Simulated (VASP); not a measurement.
# FeO (I4/mmm) in VASP: a series of runs

Runs on FeO. Level: PBEsol. Tasks: single point.

All numbers are computed with VASP 6.6.1; they aren't measurements. Logs are shortened: lines on timing, memory, paths and dates and some standing lists are left out, and cuts for length are marked.

## 1. The cell of the first run

Symmetry: I4/mmm, No. 139, tetragonal system. The conventional cell has a = 3.018 Å, b = 3.018 Å, c = 4.311 Å, α = 90.00°, β = 90.00°, γ = 90.00°. Within 2.8 Å of Fe (site symmetry 4/mmm) lie 6 O at 2.13 to 2.16 Å. O (site symmetry 4/mmm) has 6 Fe at 2.13 to 2.16 Å within 2.8 Å.

## 2. Single point, PBEsol, collinear spin, ferromagnetic start

INCAR

```
SYSTEM = FeO
PREC = Accurate
ENCUT = 1340
EDIFF = 1E-6
ISMEAR = -1
SIGMA = 0.05
LREAL = .False.
LASPH = .True.
NELM = 200
ALGO = Normal
ISIF = 2
LWAVE = .False.
LCHARG = .False.
ISPIN = 2
MAGMOM = 3 0
LORBIT = 11
LMAXMIX = 4
GGA = PS
NBANDS = 22
GGA_COMPAT = .False.
```

KPOINTS

```
regular mesh
0
Gamma
  9 9 9
  0 0 0
```

POSCAR

```
FeO
1.0
    0.0000000000      2.1338460000      2.1554000000
    2.1338460000      0.0000000000      2.1554000000
    2.1338460000      2.1338460000      0.0000000000
Fe O
1 1
Direct
    0.0000000000      0.0000000000      0.0000000000
    0.5000000000      0.5000000000      0.5000000000
```

Potentials or basis: VASP PAW PBE potentials, release 64 (Fe_sv, O_h).

Launch:

```console
> cat potpaw_PBE.64/Fe_sv/POTCAR potpaw_PBE.64/O_h/POTCAR > POTCAR
> mpirun -np 1 vasp_std > vasp.out
```

OUTCAR:

```text
SYSTEM = FeO
   PREC = Accurate
   ENCUT = 1340
   EDIFF = 1E-6
   ISMEAR = -1
   LREAL = .False.
   LASPH = .True.
   NELM = 200
   ISIF = 2
   ISPIN = 2
   LORBIT = 11
   GGA = PS

 ion  position               nearest neighbor table
   1  0.000  0.000  0.000-
   2  0.500  0.500  0.500-

  LATTYP: Found a body centered tetragonal cell.
 ALAT       =     3.0177139532
 C/A-ratio  =     1.4284985479

  Lattice vectors:

 A1 = (  -2.1338460000,   0.0000000000,   2.1554000000)
 A2 = (   2.1338460000,   0.0000000000,   2.1554000000)
 A3 = (   0.0000000000,   2.1338460000,  -2.1554000000)

Analysis of symmetry for initial positions (statically):
=====================================================================
 Subroutine PRICEL returns:
 Original cell was already a primitive cell.

 Routine SETGRP: Setting up the symmetry group for a
 body centered tetragonal supercell.

 Subroutine GETGRP returns: Found 16 space group operations
 (whereof 16 operations were pure point group operations)
 out of a pool of 16 trial point group operations.

The static configuration has the point symmetry D_4h.

Analysis of symmetry for dynamics (positions and initial velocities):
=====================================================================
 Subroutine PRICEL returns:
 Original cell was already a primitive cell.

 Routine SETGRP: Setting up the symmetry group for a
 body centered tetragonal supercell.

 Subroutine GETGRP returns: Found 16 space group operations
 (whereof 16 operations were pure point group operations)
 out of a pool of 16 trial point group operations.

The dynamic configuration has the point symmetry D_4h.

Analysis of structural, dynamic, and magnetic symmetry:
=====================================================================
 Subroutine PRICEL returns:
 Original cell was already a primitive cell.

 Routine SETGRP: Setting up the symmetry group for a
 body centered tetragonal supercell.

 Subroutine GETGRP returns: Found 16 space group operations
 (whereof 16 operations were pure point group operations)
 out of a pool of 16 trial point group operations.

The overall configuration has the point symmetry D_4h.

 Subroutine INISYM returns: Found 16 space group operations
 (whereof 16 operations are pure point group operations),
 and found     1 'primitive' translations

----------------------------------------------------------------------------------------

                                     Primitive cell

  volume of cell :      19.6284
[... 110 lines left out ...]
  volume/ion in A,a.u.               =       9.81        66.23
  Fermi-wavevector in a.u.,A,eV,Ry     =   1.700543  3.213561 39.345978  2.891848
  Thomas-Fermi vector in A             =   2.780659
   LORBIT       =     11    0 simple, 1 ext, 2 COOP (PROOUT), +10 PAW based schemes
   GGA     = PS    functional components
   LHFCALC =     F    Hartree Fock is set to
   AEXX    =    0.0000 exact exchange contribution
   IVDW    =     0    specifies the selected vdW correction
   LEPSILON=     F    determine dielectric tensor
   LRPA    =     F    only Hartree local field effects (RPA)
 spin polarized calculation
  energy-cutoff  :     1340.00
  volume of cell :       19.63
 maximum number of plane-waves:      2200
   NGX = 19   NGY = 19   NGZ = 17

 number of electron      22.0000001 magnetization       4.0003319

 Free energy of the ion-electron system (eV)
  ---------------------------------------------------
  ext. energy  EPLUGINS =         0.00000000
  ---------------------------------------------------
  free energy    TOTEN  =       -15.97211257 eV

  energy without entropy =      -15.96207271  energy(sigma->0) =      -15.96709264

 E-fermi :  10.3223     XC(G=0): -12.9048

 val. band max:       10.3197135108   @ k =  -0.4444   0.2222   0.1111
 cond. band min:      10.3934101473   @ k =   0.0000   0.0000   0.0000
 fundamental gap:      0.0736966364
 Fermi energy:        10.3222860798

 spin component 1

 k-point     1 :       0.0000    0.0000    0.0000
  band No.  band energies     occupation
      1     -79.2500      1.00000
      2     -45.4075      1.00000
      3     -45.4061      1.00000
      4     -45.4061      1.00000
      5     -10.5652      1.00000
      6       6.3609      1.00000
[... 589 lines left out ...]
     21      40.2301      0.00000
     22      40.2301      0.00000

 [... further k-points ...]

 spin component 2

 k-point     1 :       0.0000    0.0000    0.0000
  band No.  band energies     occupation
      1     -75.1375      1.00000
      2     -41.3890      1.00000
      3     -41.3801      1.00000
      4     -41.3801      1.00000
      5     -10.0041      1.00000
      6       6.9535      1.00000
[... 589 lines left out ...]
     21      40.4657      0.00000
     22      40.4657      0.00000

 [... further k-points ...]

------------------------ aborting loop because EDIFF is reached ----------------------------------------

  FORCE on cell =-STRESS in cart. coord.  units (eV):
  Direction    XX          YY          ZZ          XY          YZ          ZX
  --------------------------------------------------------------------------------------
  -------------------------------------------------------------------------------------
  Total       -0.6433769     -0.6433769     -0.7972874      0.0000000      0.0000000      0.0000000
  in kB      -52.5160497    -52.5160497    -65.0790898      0.0000000      0.0000000      0.0000000
  external PRESSURE =     -56.7037297 kB  Pullay stress =       0.0000000 kB

 VOLUME and BASIS-vectors are now :
 -----------------------------------------------------------------------------
  energy-cutoff  :     1340.00
  volume of cell :       19.63
      direct lattice vectors                 reciprocal lattice vectors
     0.000000000  2.133846000  2.155400000    -0.234318690  0.234318690  0.231975503
     2.133846000  0.000000000  2.155400000     0.234318690 -0.234318690  0.231975503
     2.133846000  2.133846000  0.000000000     0.234318690  0.234318690 -0.231975503

 POSITION                                       TOTAL-FORCE (eV/Angst)
 -----------------------------------------------------------------------------------
      0.00000      0.00000      0.00000         0.000000     -0.000000     -0.000000
      2.13385      2.13385      2.15540        -0.000000      0.000000      0.000000
 -----------------------------------------------------------------------------------
    total drift:                                0.000000      0.000000      0.000000

  FREE ENERGIE OF THE ION-ELECTRON SYSTEM (eV)
  ---------------------------------------------------
  free  energy   TOTEN  =       -15.9721125702 eV

  energy  without entropy=      -15.9620727123  energy(sigma->0) =      -15.96709264

 total charge

# of ion       s       p       d       tot
------------------------------------------
    1        2.106   6.001   5.512  13.618
    2        1.033   2.296   0.000   3.330
--------------------------------------------------
tot          3.139   8.297   5.512  16.948

 magnetization (x)

# of ion       s       p       d       tot
------------------------------------------
    1        0.015   0.010   3.441   3.466
    2        0.030   0.208   0.000   0.238
--------------------------------------------------
tot          0.045   0.218   3.441   3.704
```

stdout:

```text
POSCAR found type information on POSCAR FeO
 POSCAR found :  2 types and       2 ions
 scaLAPACK will be used
 -----------------------------------------------------------------------------
|                                                                             |
|                                                                             |
|     You enforced a specific xc type in the INCAR file but a different       |
|     I HOPE YOU KNOW WHAT YOU ARE DOING!                                     |
|                                                                             |
 -----------------------------------------------------------------------------

 LDA part: xc-table for (Slater+PW92), standard interpolation
 POSCAR, INCAR and KPOINTS ok, starting setup
 FFT: planning ... GRIDC
 FFT: planning ... GRID_SOFT
 FFT: planning ... GRID
 WAVECAR not read
 entering main loop
```

It took 89 s on 1 thread of Intel Xeon 6975P-C (Granite Rapids), shared host; peak memory 0.37 GiB.

What came out:

```
Free energy                                           : -15.9721 eV
Pressure                                              : -5.7 GPa
Band gap on the k mesh                                : zero (filled and empty bands overlap)
Net moment                                            : 4.00 μB per cell
Site moments                                          : Fe +3.47; O +0.24 μB
Valence electrons inside the program's atomic spheres : Fe 13.62; O 3.33
```

Stress tensor (GPa, compression positive):
```
-5.25  0.00  0.00
 0.00 -5.25  0.00
 0.00  0.00 -6.51
```

Levels at points of the mesh, in eV from the Fermi level:
Spin up:
| k point | band 11 | band 12 | band 13 | band 14 | band 15 | band 16 |
| --- | --- | --- | --- | --- | --- | --- |
| (0.00, 0.00, 0.00) | -3.86 | -3.66 | -3.62 | 0.07 | 15.12 | 16.98 |
Spin down:
```csv
k point,band 7,band 8,band 9,band 10,band 11,band 12
"(0.00, 0.00, 0.00)",-3.37,-3.34,-0.77,-0.73,-0.73,0.13
```

Caveat: the cell stands under tension; the PAW data sets were made with another functional, which shifts forces and pressure a little; a cell with one magnetic atom can't hold antiferromagnetic order, which such compounds often take; semilocal functionals often make such compounds metallic where correlation or magnetic order opens a gap, which also shifts bond lengths. With open d or f shells a metallic result of PBEsol can be an artefact of self-interaction; +U or a hybrid may open a gap.

## 3. Single point, PBEsol, collinear spin, ferromagnetic start

This run uses another cell than the first one, of 10.83 Å³/atom.

INCAR

```
SYSTEM = FeO
  PREC = Accurate
  ENCUT = 1340
  EDIFF = 1E-6
  ISMEAR = -1
  SIGMA = 0.05
  LREAL = .False.
  LASPH = .True.
  NELM = 200
  ALGO = Normal
  ISIF = 2
  LWAVE = .False.
  LCHARG = .False.
  ISPIN = 2
  MAGMOM = 3 0
  LORBIT = 11
  LMAXMIX = 4
  GGA = PS
  NBANDS = 22
  GGA_COMPAT = .False.
```

KPOINTS

```
Automatic mesh
0
Gamma
  9 9 9
  0 0 0
```

POSCAR

```
FeO
1.0
    0.0000000000      2.2416160000      2.1554000000
    2.2416160000      0.0000000000      2.1554000000
    2.2416160000      2.2416160000      0.0000000000
Fe O
1 1
Direct
    0.0000000000      0.0000000000      0.0000000000
    0.5000000000      0.5000000000      0.5000000000
```

Potentials or basis: VASP PAW PBE potentials, release 64 (Fe_sv, O_h).

Launch:

```console
> cat potpaw_PBE.64/Fe_sv/POTCAR potpaw_PBE.64/O_h/POTCAR > POTCAR
> mpirun -np 1 vasp_std > vasp.out
```

Wall time 3.3 min (1 thread of Intel Xeon Platinum 8488C (Sapphire Rapids), shared host); peak memory 0.43 GiB.

It converged, with:

```yaml
Free_energy: -15.8023 eV
Pressure: -19.9 GPa
Band_gap_on_the_k_mesh: zero (filled and empty bands overlap)
Net_moment: 4.00 μB per cell
Site_moments: Fe +3.47; O +0.22 μB
Valence_electrons_inside_the_program's_atomic_spheres: Fe 13.58; O 3.31
```

Stress tensor (GPa, compression positive):
```
-20.19   0.00   0.00
  0.00 -20.19   0.00
  0.00   0.00 -19.20
```

Levels at points of the mesh, in eV from the Fermi level:
Spin up:
```tsv
k point	band 10	band 11	band 12	band 13	band 14	band 15	band 16	band 17
(0.00, 0.00, 0.00)	-3.70	-3.61	-3.61	-3.61	-0.45	14.78	16.16	16.16
```
Spin down:
| k point | band 5 | band 6 | band 7 | band 8 | band 9 | band 10 | band 11 | band 12 | band 13 | band 14 |
| --- | --- | --- | --- | --- | --- | --- | --- | --- | --- | --- |
| (0.00, 0.00, 0.00) | -19.61 | -3.19 | -3.04 | -3.04 | -0.68 | -0.68 | -0.54 | -0.03 | 0.12 | 0.58 |

Caveat: the cell stands under tension; the PAW data sets were made with another functional, which shifts forces and pressure a little; a cell with one magnetic atom can't hold antiferromagnetic order, which such compounds often take; semilocal functionals often make such compounds metallic where correlation or magnetic order opens a gap, which also shifts bond lengths. With open d or f shells a metallic result of PBEsol can be an artefact of self-interaction; +U or a hybrid may open a gap.

The gap in the log of VASP goes by the Fermi energy; the results here count the filled bands.